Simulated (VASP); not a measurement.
# SiB2 in VASP: single point with PBE

Aim: the single point of SiB2 with PBE.

All numbers are computed with VASP 6.6.1; they aren't measurements. Logs are shortened: lines on timing, memory, paths and dates and some standing lists are left out, and cuts for length are marked.

### Step 1. The cell of the first run

The typed cell holds 6 atoms: a = 3.240 Å, b = 4.222 Å, c = 4.222 Å, α = 90.00°, β = 90.00°, γ = 90.00°.

The cell was generated, and may not be a known phase.

### Step 2. Single point, PBE

File INCAR:

```
SYSTEM = SiB2
  PREC = Accurate
  ENCUT = 500
  EDIFF = 1E-6
  ISMEAR = 0
  SIGMA = 0.2
  LREAL = .False.
  LASPH = .True.
  NELM = 120
  ALGO = Normal
  ISIF = 2
  LWAVE = .False.
  LCHARG = .True.
  GGA = PE
  LELF = .True.
  LVHAR = .True.
  NBANDS = 19
  GGA_COMPAT = .False.
```

File KPOINTS:

```
regular mesh
0
Gamma
  4 4 4
  0 0 0
```

File POSCAR:

```
SiB2
1.0
    3.2400338833      0.0000000000      0.0000000000
    0.0000000000      4.2218708382      0.0000000000
    0.0000000000      0.0000000000      4.2224015450
Si B
2 4
Direct
    0.5000000000      0.0000000000      0.2499971550
    0.0000000000      0.5000000000      0.7500028450
    0.2499991879      0.0000000000      0.7500151859
    0.7500008121      0.0000000000      0.7500151859
    0.7499991879      0.5000000000      0.2499848141
    0.2500008121      0.5000000000      0.2499848141
```

Potentials or basis: VASP PAW PBE potentials, release 64 (Si, B).

Started as:

```
> cat potpaw_PBE.64/Si/POTCAR potpaw_PBE.64/B/POTCAR > POTCAR
> mpirun -np 1 vasp_std > vasp.out
```

OUTCAR:

```text
SYSTEM = SiB2
   PREC = Accurate
   ENCUT = 500
   EDIFF = 1E-6
   ISMEAR = 0
   LREAL = .False.
   LASPH = .True.
   NELM = 120
   ISIF = 2
   GGA = PE

 ion  position               nearest neighbor table
   1  0.500  0.000  0.250-   5 2.26   6 2.26   5 2.26   6 2.26   3 2.26   4 2.26   3 2.26   4 2.26

   2  0.000  0.500  0.750-   3 2.26   4 2.26   3 2.26   4 2.26   5 2.26   6 2.26   5 2.26   6 2.26

   3  0.250  0.000  0.750-   4 1.62   4 1.62   2 2.26   2 2.26   1 2.26   1 2.26
   4  0.750  0.000  0.750-   3 1.62   3 1.62   2 2.26   2 2.26   1 2.26   1 2.26
   5  0.750  0.500  0.250-   6 1.62   6 1.62   1 2.26   1 2.26   2 2.26   2 2.26
   6  0.250  0.500  0.250-   5 1.62   5 1.62   1 2.26   1 2.26   2 2.26   2 2.26

  LATTYP: Found a simple orthorhombic cell.
 ALAT       =     3.2400338833
 B/A-ratio  =     1.3030329281
 C/A-ratio  =     1.3031967248

  Lattice vectors:

 A1 = (   3.2400338833,   0.0000000000,   0.0000000000)
 A2 = (   0.0000000000,   4.2218708382,   0.0000000000)
 A3 = (   0.0000000000,   0.0000000000,   4.2224015450)

Analysis of symmetry for initial positions (statically):
=====================================================================
 Subroutine PRICEL returns:
 Original cell was already a primitive cell.

 Routine SETGRP: Setting up the symmetry group for a
 simple orthorhombic supercell.

 Subroutine GETGRP returns: Found  8 space group operations
 (whereof  4 operations were pure point group operations)
 out of a pool of  8 trial point group operations.

The static configuration has the point symmetry C_2v.
 The point group associated with its full space group is D_2h.

Analysis of symmetry for dynamics (positions and initial velocities):
=====================================================================
 Subroutine PRICEL returns:
 Original cell was already a primitive cell.

 Routine SETGRP: Setting up the symmetry group for a
 simple orthorhombic supercell.

 Subroutine GETGRP returns: Found  8 space group operations
 (whereof  4 operations were pure point group operations)
 out of a pool of  8 trial point group operations.

The dynamic configuration has the point symmetry C_2v.
 The point group associated with its full space group is D_2h.

 Subroutine INISYM returns: Found  8 space group operations
 (whereof  4 operations are pure point group operations),
 and found     1 'primitive' translations

[... 106 lines left out ...]
   IBRION =     -1    ionic relax: 0-MD 1-quasi-New 2-CG
   NFREE  =      0    steps in history (QN), initial steepest desc. (CG)
   ISIF   =      2    stress and relaxation
   ISYM   =      2    0-nonsym 1-usesym 2-fastsym
   POTIM  = 0.5000    time-step for ionic-motion
   TEBEG  =    0.0;   TEEND  =   0.0 temperature during run
   PSTRESS=    0.0 pullay stress
   NELECT =      20.0000    total number of electrons
   NUPDOWN=      -1.0000    fix difference up-down
   EMIN   =  10.00;   EMAX   =-10.00  energy-range for DOS
   EFERMI =   0.00;   METHOD = LEGACY
   ISMEAR =     0;   SIGMA  =   0.20  broadening in eV -4-tet -1-fermi 0-gaus
   EFERMI_NEDOS =   21; number of points for ismear=-14 and -15
   IALGO  =     38    algorithm
   IMIX   =      4    mixing-type and parameters
     AMIX     =   0.40;   BMIX     =  1.00
     AMIX_MAG =   1.60;   BMIX_MAG =  1.00
  volume/ion in A,a.u.               =       9.63        64.96
  Fermi-wavevector in a.u.,A,eV,Ry     =   1.149600  2.172429 17.981195  1.321581
  Thomas-Fermi vector in A             =   2.286269
   LORBIT       =      0    0 simple, 1 ext, 2 COOP (PROOUT), +10 PAW based schemes
   GGA     = PE    functional components
   LHFCALC =     F    Hartree Fock is set to
   AEXX    =    0.0000 exact exchange contribution
   IVDW    =     0    specifies the selected vdW correction
   LEPSILON=     F    determine dielectric tensor
   LRPA    =     F    only Hartree local field effects (RPA)
 non-spin polarized calculation
 Gauss-broadening in eV      SIGMA  =   0.20
  energy-cutoff  :      500.00
  volume of cell :       57.76
 maximum number of plane-waves:      1488
 NGX is ok and might be reduce to    24

 number of electron      20.0000001 magnetization

 Free energy of the ion-electron system (eV)
  ---------------------------------------------------
  ext. energy  EPLUGINS =         0.00000000
  ---------------------------------------------------
  free energy    TOTEN  =       -34.13851365 eV

  energy without entropy =      -34.12046174  energy(sigma->0) =      -34.12948769

 E-fermi :   8.1316     XC(G=0): -11.4837

 val. band max:        8.0571589094   @ k =   0.2500   0.5000   0.5000
 cond. band min:       8.3116974352   @ k =   0.0000   0.0000   0.5000
 fundamental gap:      0.2545385258
 Fermi energy:         8.1315734792

 k-point     1 :       0.0000    0.0000    0.0000
  band No.  band energies     occupation
      1      -6.8280      2.00000
      2      -1.0157      2.00000
      3       0.5085      2.00000
      4       0.5089      2.00000
      5       1.1204      2.00000
      6       3.8084      2.00000
[... 505 lines left out ...]
      6       1.4454      2.00000
[... 11 lines left out ...]
     18      15.3185      0.00000
     19      16.7346      0.00000

 [... further k-points ...]

------------------------ aborting loop because EDIFF is reached ----------------------------------------

  FORCE on cell =-STRESS in cart. coord.  units (eV):
  Direction    XX          YY          ZZ          XY          YZ          ZX
  --------------------------------------------------------------------------------------
  -------------------------------------------------------------------------------------
  Total        0.0105459     -0.0567069     -0.0721412      0.0000000      0.0000000      0.0000000
  in kB        0.2925377     -1.5730141     -2.0011509      0.0000000      0.0000000      0.0000000
  external PRESSURE =      -1.0938758 kB  Pullay stress =       0.0000000 kB

 VOLUME and BASIS-vectors are now :
 -----------------------------------------------------------------------------
  energy-cutoff  :      500.00
  volume of cell :       57.76
      direct lattice vectors                 reciprocal lattice vectors
     3.240033883  0.000000000  0.000000000     0.308638748  0.000000000  0.000000000
     0.000000000  4.221870838  0.000000000     0.000000000  0.236861818  0.000000000
     0.000000000  0.000000000  4.222401545     0.000000000  0.000000000  0.236832047

 POSITION                                       TOTAL-FORCE (eV/Angst)
 -----------------------------------------------------------------------------------
      1.62002      0.00000      1.05559         0.000000      0.000000      0.000461
      0.00000      2.11094      3.16681         0.000000      0.000000     -0.000461
      0.81001      0.00000      3.16687         0.001142      0.000000     -0.000460
      2.43003      0.00000      3.16687        -0.001142      0.000000     -0.000460
      2.43002      2.11094      1.05554         0.001142     -0.000000      0.000460
      0.81001      2.11094      1.05554        -0.001142      0.000000      0.000460
 -----------------------------------------------------------------------------------
    total drift:                                0.000000     -0.000000     -0.000000

  FREE ENERGIE OF THE ION-ELECTRON SYSTEM (eV)
  ---------------------------------------------------
  free  energy   TOTEN  =       -34.1385136492 eV

  energy  without entropy=      -34.1204617397  energy(sigma->0) =      -34.12948769
```

stdout:

```text
POSCAR found type information on POSCAR SiB
 POSCAR found :  2 types and       6 ions
 scaLAPACK will be used
 LDA part: xc-table for (Slater+PW92), standard interpolation
 POSCAR, INCAR and KPOINTS ok, starting setup
 FFT: planning ... GRIDC
 FFT: planning ... GRID_SOFT
 FFT: planning ... GRID
 WAVECAR not read
 entering main loop
```

Run time: 14 s. Hardware: 1 thread of Intel Xeon (Emerald Rapids), shared host; peak memory 0.16 GiB.

What came out:

- Free energy: -34.1385 eV
- Pressure: -0.1 GPa
- Band gap on the k mesh: zero (bands 10 and 11 overlap by 2.91 eV)

Caveat: the k points lie up to 0.48 Å⁻¹ apart, too coarse for converged energies and pressures of a metal.

The gap in the log of VASP goes by the Fermi energy; the results here count the filled bands.